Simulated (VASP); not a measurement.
# Li3TaO4 (I4/mmm) in VASP: single point with PBEsol

Aim: the single point of Li3TaO4 with PBEsol.

Program: VASP 6.6.1. These are calculated values, not measurements. Logs are shortened: lines on timing, memory, paths and dates and some standing lists are left out, and cuts for length are marked.

## 1. The cell of the first run

Symmetry: I4/mmm, No. 139, tetragonal system. Conventional cell: a = 4.085 Å, b = 4.085 Å, c = 8.506 Å, α = 90.00°, β = 90.00°, γ = 90.00°. Within 2.7 Å of Li (site symmetry 4/mmm) lie 6 O at 2.04 to 2.33 Å. Within 2.7 Å of Li (site symmetry -4m2) lie 6 O at 2.05 to 2.13 Å. Ta (site symmetry 4/mmm) has 6 O at 1.92 to 2.04 Å within 2.5 Å. Within 2.9 Å of O (site symmetry mmm) lie 4 Li at 2.04 to 2.13 Å and 2 Ta at 2.04 Å and 8 O at 2.80 to 2.89 Å. Within 2.5 Å of O (site symmetry 4mm) lie 1 Ta at 1.92 Å and 5 Li at 2.05 to 2.33 Å.

## 2. Single point, PBEsol

POSCAR

```
Li3TaO4
1.0
   -2.0422644284      2.0422644284      4.2529592957
    2.0422644284     -2.0422644284      4.2529592957
    2.0422644284      2.0422644284     -4.2529592957
Li Ta O
3 1 4
Direct
    0.5000000000      0.5000000000      0.0000000000
    0.2500000000      0.7500000000      0.5000000000
    0.7500000000      0.2500000000      0.5000000000
    0.0000000000      0.0000000000      0.0000000000
    0.0000000000      0.5000000000      0.5000000000
    0.7742593287      0.7742593287      0.0000000000
    0.5000000000      0.0000000000      0.5000000000
    0.2257406713      0.2257406713      0.0000000000
```

INCAR.step1

```
ALGO = Normal
EDIFF = 1E-6
ENCUT = 650
GGA = PS
GGA_COMPAT = False
ISIF = 2
ISMEAR = 0
LASPH = True
LCHARG = True
LMAXMIX = 4
LORBIT = 11
LREAL = False
LWAVE = False
NBANDS = 33
NEDOS = 2001
NELM = 120
PREC = Accurate
SIGMA = 0.02
```

KPOINTS.step1

```
k-points
0
Gamma
  10 10 10
```

INCAR.step2

```
ALGO = Normal
EDIFF = 1E-6
ENCUT = 650
GGA = PS
GGA_COMPAT = False
ICHARG = 11
ISIF = 2
ISMEAR = -5
LASPH = True
LCHARG = False
LMAXMIX = 4
LORBIT = 11
LREAL = False
LWAVE = False
NEDOS = 1001
NELM = 120
PREC = Accurate
SIGMA = 0.02
```

KPOINTS.step2

```
k-points
0
Gamma
  15 15 15
```

Potentials or basis: VASP PAW PBE potentials, release 64 (Li_sv, Ta_sv_GW, O).

Launch:

```console
cat potpaw_PBE.64/Li_sv/POTCAR potpaw_PBE.64/Ta_sv_GW/POTCAR potpaw_PBE.64/O/POTCAR > POTCAR
cp INCAR.step1 INCAR
cp KPOINTS.step1 KPOINTS
mpirun -np 1 vasp_std > vasp.out
cp INCAR.step2 INCAR
cp KPOINTS.step2 KPOINTS
mpirun -np 1 vasp_std > vasp.out
```

OUTCAR:

```text
EDIFF = 1E-6
   ENCUT = 650
   GGA = PS
   ICHARG = 11
   ISIF = 2
   ISMEAR = -5
   LASPH = True
   LORBIT = 11
   LREAL = False
   NELM = 120
   PREC = Accurate

 ion  position               nearest neighbor table
   1  0.500  0.500  0.000-   5 2.04   7 2.04   7 2.04   5 2.04   4 2.89   4 2.89   4 2.89   4 2.89

   2  0.250  0.750  0.500-   6 2.05   8 2.05   6 2.05   8 2.05   7 2.13   5 2.13   4 2.95   4 2.95
                             4 2.95   4 2.95
   3  0.750  0.250  0.500-   6 2.05   8 2.05   6 2.05   8 2.05   7 2.13   5 2.13   4 2.95   4 2.95
                             4 2.95   4 2.95
   4  0.000  0.000  0.000-   6 1.92   8 1.92   7 2.04   5 2.04   5 2.04   7 2.04   1 2.89   1 2.89
                             1 2.89   1 2.89   3 2.95   2 2.95   3 2.95   3 2.95   2 2.95   2 2.95
   5  0.000  0.500  0.500-   1 2.04   4 2.04   4 2.04   1 2.04   3 2.13   2 2.13
   6  0.774  0.774  0.000-   4 1.92   3 2.05   2 2.05   3 2.05   2 2.05
   7  0.500  0.000  0.500-   1 2.04   4 2.04   1 2.04   4 2.04   3 2.13   2 2.13
   8  0.226  0.226  0.000-   4 1.92   2 2.05   3 2.05   2 2.05   3 2.05

  LATTYP: Found a body centered tetragonal cell.
 ALAT       =     4.0845288568
 C/A-ratio  =     2.0824723951

  Lattice vectors:

 A1 = (  -2.0422644284,   2.0422644284,   4.2529592957)
 A2 = (   2.0422644284,  -2.0422644284,   4.2529592957)
 A3 = (   2.0422644284,   2.0422644284,  -4.2529592957)

Analysis of symmetry for initial positions (statically):
=====================================================================
 Subroutine PRICEL returns:
 Original cell was already a primitive cell.

 Routine SETGRP: Setting up the symmetry group for a
 body centered tetragonal supercell.

 Subroutine GETGRP returns: Found 16 space group operations
 (whereof 16 operations were pure point group operations)
 out of a pool of 16 trial point group operations.

The static configuration has the point symmetry D_4h.

Analysis of symmetry for dynamics (positions and initial velocities):
=====================================================================
 Subroutine PRICEL returns:
 Original cell was already a primitive cell.

 Routine SETGRP: Setting up the symmetry group for a
 body centered tetragonal supercell.

 Subroutine GETGRP returns: Found 16 space group operations
 (whereof 16 operations were pure point group operations)
 out of a pool of 16 trial point group operations.

The dynamic configuration has the point symmetry D_4h.

 Subroutine INISYM returns: Found 16 space group operations
 (whereof 16 operations are pure point group operations),
 and found     1 'primitive' translations

----------------------------------------------------------------------------------------

                                     Primitive cell

  volume of cell :      70.9537

  direct lattice vectors                    reciprocal lattice vectors
    -2.042264428  2.042264428  4.252959296     0.000000000  0.244826279  0.117565198
     2.042264428 -2.042264428  4.252959296     0.244826279  0.000000000  0.117565198
     2.042264428  2.042264428 -4.252959296     0.244826279  0.244826279  0.000000000

  length of vectors
     5.140948430  5.140948430  5.140948430     0.271590652  0.271590652  0.346236644

  position of ions in fractional coordinates (direct lattice)
     0.500000000  0.500000000  0.000000000
     0.250000000  0.750000000  0.500000000
     0.750000000  0.250000000  0.500000000
     0.000000000  0.000000000  0.000000000
     0.000000000  0.500000000  0.500000000
     0.774259329  0.774259329  0.000000000
     0.500000000  0.000000000  0.500000000
     0.225740671  0.225740671  0.000000000

  ion indices of the primitive-cell ions
   primitive index   ion index
                 1           1
                 2           2
                 3           3
                 4           4
                 5           5
                 6           6
                 7           7
                 8           8

----------------------------------------------------------------------------------------

 KPOINTS: k-points

Automatic generation of k-mesh.
 Grid dimensions read from file:
 generate k-points for:   15   15   15

 Generating k-lattice:

  Cartesian coordinates                     Fractional coordinates (reciprocal lattice)
     0.000000000  0.016321752  0.007837680     0.066666667  0.000000000  0.000000000
     0.016321752  0.000000000  0.007837680     0.000000000  0.066666667  0.000000000
     0.016321752  0.016321752  0.000000000     0.000000000  0.000000000  0.066666667

  Length of vectors
     0.018106043  0.018106043  0.023082443

  Shift w.r.t. Gamma in fractional coordinates (k-lattice)
     0.000000000  0.000000000  0.000000000

 TETIRR: Found   4311 inequivalent tetrahedra from    20250

 Subroutine IBZKPT returns following result:
 ===========================================

 Found    288 irreducible k-points:

 Following reciprocal coordinates:
            Coordinates               Weight
  0.000000  0.000000  0.000000      1.000000
  0.066667  0.000000  0.000000      8.000000
  0.133333  0.000000  0.000000      8.000000
  0.200000  0.000000 -0.000000      8.000000
  0.266667  0.000000  0.000000      8.000000
  0.333333  0.000000 -0.000000      8.000000
[... 16 lines left out ...]
  0.133333  0.133333 -0.000000      8.000000
  0.200000  0.133333 -0.000000     16.000000
 [... further k-points ...]
   k-points           NKPTS =    288   k-points in BZ     NKDIM =    288   number of bands    NBANDS=     28
   number of dos      NEDOS =   1001   number of ions     NIONS =      8
   total plane-waves  NPLWV = 110592
   dimension x,y,z NGX =    48 NGY =   48 NGZ =   48
   dimension x,y,z NGXF=    96 NGYF=   96 NGZF=   96
   ions per type =               3   1   4
   NGX,Y,Z   is equivalent  to a cutoff of  15.52, 15.52, 15.52 a.u.
   NGXF,Y,Z  is equivalent  to a cutoff of  31.04, 31.04, 31.04 a.u.
 SYSTEM =  unknown system
   PREC   = accura    normal or accurate (medium, high low for compatibility)
   ISTART =      0    job   : 0-new  1-cont  2-samecut
   ICHARG =     11    charge: 1-file 2-atom 10-const
   ISPIN  =      1    spin polarized calculation?
   LNONCOLLINEAR =      F non collinear calculations
   LSORBIT =      F    spin-orbit coupling
   LASPH  =      T    aspherical Exc in radial PAW
   ENCUT  =  650.0 eV  47.77 Ry    6.91 a.u.  10.69 10.69 10.69*2*pi/ulx,y,z
   NELM   =    120;   NELMIN=  2; NELMDL=  0     # of ELM steps
   EDIFF  = 0.1E-05   stopping-criterion for ELM
   LREAL  =      F    real-space projection
   EDIFFG = 0.1E-04   stopping-criterion for IOM
   NSW    =      0    number of steps for IOM
   IBRION =     -1    ionic relax: 0-MD 1-quasi-New 2-CG
   NFREE  =      0    steps in history (QN), initial steepest desc. (CG)
   ISIF   =      2    stress and relaxation
   ISYM   =      2    0-nonsym 1-usesym 2-fastsym
   POTIM  = 0.5000    time-step for ionic-motion
   TEBEG  =    0.0;   TEEND  =   0.0 temperature during run
   PSTRESS=    0.0 pullay stress
   NELECT =      46.0000    total number of electrons
   NUPDOWN=      -1.0000    fix difference up-down
   EMIN   =  10.00;   EMAX   =-10.00  energy-range for DOS
   EFERMI =   0.00;   METHOD = LEGACY
   ISMEAR =    -5;   SIGMA  =   0.02  broadening in eV -4-tet -1-fermi 0-gaus
   EFERMI_NEDOS =   21; number of points for ismear=-14 and -15
   IALGO  =     38    algorithm
   IMIX   =      4    mixing-type and parameters
     AMIX     =   0.40;   BMIX     =  1.00
     AMIX_MAG =   1.60;   BMIX_MAG =  1.00
  volume/ion in A,a.u.               =       8.87        59.85
  Fermi-wavevector in a.u.,A,eV,Ry     =   1.416889  2.677531 27.314695  2.007573
  Thomas-Fermi vector in A             =   2.538176
   LORBIT       =     11    0 simple, 1 ext, 2 COOP (PROOUT), +10 PAW based schemes
   GGA     = PS    functional components
   LHFCALC =     F    Hartree Fock is set to
   AEXX    =    0.0000 exact exchange contribution
   IVDW    =     0    specifies the selected vdW correction
   LEPSILON=     F    determine dielectric tensor
   LRPA    =     F    only Hartree local field effects (RPA)
 non-spin polarized calculation
 Fermi weights with tetrahedron method with Bloechl corrections
  energy-cutoff  :      650.00
  volume of cell :       70.95
 maximum number of plane-waves:      2695
 NGX is ok and might be reduce to    48

 number of electron      46.0000001 magnetization

 Free energy of the ion-electron system (eV)
  ---------------------------------------------------
  ext. energy  EPLUGINS =         0.00000000
  ---------------------------------------------------
  free energy    TOTEN  =       -61.81674787 eV

  energy without entropy =      -61.81674787  energy(sigma->0) =      -61.81674787

 E-fermi :   3.9669     XC(G=0): -11.3859

 val. band max:        3.9494438708   @ k =   0.4667   0.4000   0.0667
 cond. band min:       5.5236127324   @ k =   0.0000   0.0000   0.0000
 fundamental gap:      1.5741688617
 Fermi energy:         3.9669371533

 k-point     1 :       0.0000    0.0000    0.0000
  band No.  band energies     occupation
      1     -63.6298      2.00000
      2     -38.8691      2.00000
      3     -37.8953      2.00000
      4     -37.8614      2.00000
      5     -30.2173      2.00000
      6     -30.2173      2.00000
[... 20 lines left out ...]
     27       9.7626      0.00000
     28      10.5334      0.00000
[... 683 lines left out ...]
 k-point    24 :       0.2000    0.1333   -0.0000
  band No.  band energies     occupation
      1     -63.6296      2.00000
      2     -38.8688      2.00000
      3     -37.8909      2.00000
      4     -37.8656      2.00000
      5     -30.2424      2.00000
      6     -30.2287      2.00000
[... 20 lines left out ...]
     27      11.0150      0.00000
     28      11.7303      0.00000

 [... further k-points ...]
[... 5 lines left out ...]
  --------------------------------------------------------------------------------------
  -------------------------------------------------------------------------------------
  Total       -0.1008471     -0.1008471      0.0193285      0.0000000      0.0000000      0.0000000
  in kB       -2.2771879     -2.2771879      0.4364488      0.0000000      0.0000000      0.0000000
  external PRESSURE =      -1.3726423 kB  Pullay stress =       0.0000000 kB

 VOLUME and BASIS-vectors are now :
 -----------------------------------------------------------------------------
  energy-cutoff  :      650.00
  volume of cell :       70.95
      direct lattice vectors                 reciprocal lattice vectors
    -2.042264428  2.042264428  4.252959296     0.000000000  0.244826279  0.117565198
     2.042264428 -2.042264428  4.252959296     0.244826279  0.000000000  0.117565198
     2.042264428  2.042264428 -4.252959296     0.244826279  0.244826279  0.000000000

 POSITION                                       TOTAL-FORCE (eV/Angst)
 -----------------------------------------------------------------------------------
      0.00000      0.00000      4.25296         0.000000      0.000000     -0.000000
      2.04226      0.00000      2.12648         0.000000      0.000000     -0.000000
      0.00000      2.04226      2.12648         0.000000      0.000000     -0.000000
      0.00000      0.00000      0.00000         0.000000      0.000000     -0.000000
      2.04226      0.00000      0.00000         0.000000      0.000000     -0.000000
      0.00000      0.00000      6.58579        -0.000000     -0.000000     -0.071036
      0.00000      2.04226      0.00000         0.000000      0.000000     -0.000000
      0.00000      0.00000      1.92013        -0.000000     -0.000000      0.071036
 -----------------------------------------------------------------------------------
    total drift:                               -0.000000      0.000000      0.000000

  FREE ENERGIE OF THE ION-ELECTRON SYSTEM (eV)
  ---------------------------------------------------
  free  energy   TOTEN  =       -61.8167478696 eV

  energy  without entropy=      -61.8167478696  energy(sigma->0) =      -61.81674787

 total charge

# of ion       s       p       d       f       tot
--------------------------------------------------
    1        2.020   0.065   0.000   0.000   2.085
    2        2.023   0.069   0.000   0.000   2.092
    3        2.023   0.069   0.000   0.000   2.092
    4        3.325   6.112   2.072   0.256  11.765
    5        1.545   3.530   0.000   0.000   5.075
    6        1.554   3.490   0.000   0.000   5.044
    7        1.545   3.530   0.000   0.000   5.075
    8        1.554   3.490   0.000   0.000   5.044
--------------------------------------------------
tot         15.587  20.356   2.072   0.256  38.271
```

Run time: 18 min. Hardware: 1 thread of Intel Xeon 6975P-C (Granite Rapids), shared host; peak memory 0.88 GiB.

Results:

```yaml
Valence_electrons_inside_the_program's_atomic_spheres: Li 2.08, 2.09 (each value once); Ta 11.77; O 5.08, 5.04 (each value once)
```

Levels at points of the mesh, in eV from the valence-band top:
| k point | band 19 | band 20 | band 21 | band 22 | band 23 | band 24 | band 25 | band 26 | band 27 | band 28 |
| --- | --- | --- | --- | --- | --- | --- | --- | --- | --- | --- |
| (0.00, 0.00, 0.00) | -2.03 | -2.02 | -0.18 | -0.18 | -0.05 | 1.57 | 4.23 | 4.23 | 5.81 | 6.58 |

Caveat: the PAW data sets were made with another functional, which shifts forces and pressure a little; spin-orbit coupling is left out, which moves the levels of the heavy elements.
